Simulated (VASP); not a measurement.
**CdTeH2: single point with PBE+D3(BJ)**

Slab: CdTeH2, a slab with vacuum.

```
Cd Te H
1.0
     4.67955    0.00000    0.00000
    -2.33977    4.05261    0.00000
     0.00000    0.00000   18.52995
Cd Te H
1 1 2
Direct
  0.33333 0.66667 0.24447
  0.66667 0.33333 0.21587
  0.95990 0.04010 0.30329
  0.04010 0.95990 0.30329
```

```json
{"Program": "VASP 6.6.1", "Task": "single point", "Functional": "PBE", "Dispersion": "D3(BJ)", "Potentials or basis": "VASP PAW PBE potentials, release 64 (Cd, Te, H)", "Cutoff": "400 eV", "k mesh": "6 × 6 × 1", "Occupations": "gaussian, width 0.05 eV", "Spin": "no spin polarisation"}
```

* Largest force: 4.918 eV/Å
* Band gap on the k mesh: 1.56 eV, direct
* Dispersion energy per atom: -0.108 eV

Forces on the atoms (eV/Å):
```
Cd   0.044 -0.026 -0.294
Te   0.029 -0.016 -0.231
H   -4.254  2.456  0.258
H    4.181 -2.414  0.267
```

Levels at points of the mesh, in eV from the valence-band top:
```
           k point  band 6  band 7  band 8  band 9  band 10  band 11  band 12  band 13  band 14  band 15
(0.00, 0.00, 0.00)   -7.59   -6.21   -0.62    0.00     0.00     1.56     4.04     4.56     5.04     5.32
(0.50, 0.00, 0.00)   -7.57   -6.23   -3.25   -1.21    -0.33     2.38     4.40     6.18     6.68     6.73
(0.50, 0.50, 0.00)   -7.58   -6.21   -3.30   -1.15    -0.39     2.32     4.36     6.14     6.69     7.27
```

It took 54 s on 1 thread of AMD EPYC 9R45 96-Core Processor (Zen 5), with other jobs on the host, peak memory 0.35 GiB.

Caveat: spin-orbit coupling is left out, which moves the levels of the heavy elements.
